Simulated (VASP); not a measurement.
A run of VASP 6.6.1:

The input INCAR:

```
PREC = Accurate
ENCUT = 520
EDIFF = 1E-7
ISMEAR = 0
SIGMA = 0.15
LREAL = Auto
LASPH = T
NELM = 100
ALGO = Normal
ISIF = 2
LWAVE = F
LCHARG = F
GGA = PE
NBANDS = 74
```

File KPOINTS:

```
regular mesh
0
Gamma
  2 2 2
```

File POSCAR:

```
Na16F
1.0
    8.4600000000      0.0000000000      0.0000000000
    0.0000000000      8.4600000000      0.0000000000
    0.0000000000      0.0000000000      8.4600000000
Na F
16 1
Direct
    0.0001286052      0.0147131206      0.0389433806
    0.5000125296     -0.0165739953      0.0037059102
    0.0000732861      0.5089820331     -0.0080476359
    0.0001375887      0.0176925532      0.4740809693
    0.2541841608      0.2552661939      0.2465167849
    0.5000673759      0.5066111111     -0.0152277778
    0.5000560284     -0.0041087470      0.4987152482
    0.7460562648      0.2554046099      0.2465209220
   -0.0000427896      0.4845917258      0.4991524823
    0.2586550827      0.7300354610      0.2573094563
    0.2528704492      0.2405392435      0.7583667849
    0.4999977541      0.4946137116      0.5182126478
    0.7414743499      0.7299904255      0.2573352246
    0.7472147754      0.2406001182      0.7583509456
    0.2409446809      0.7609940898      0.7436106383
    0.7590996454      0.7609920804      0.7436033097
    0.0000369976      0.1736646572      0.2578938534
```

Potentials or basis: VASP PAW PBE potentials, release 64 (Na_pv, F).

Run with:

```bash
$ cat potpaw_PBE.64/Na_pv/POTCAR potpaw_PBE.64/F/POTCAR > POTCAR
$ mpirun -np 1 vasp_std > vasp.out
```

Hardware: 1 thread of Intel Xeon 8481C, with other jobs on the host.

Problem. Estimate the wall time of this run.

Solution. It took 9 min on 1 thread of Intel Xeon 8481C (shared host), peak memory 0.65 GiB. Counts: scf iterations 16, k points 8.
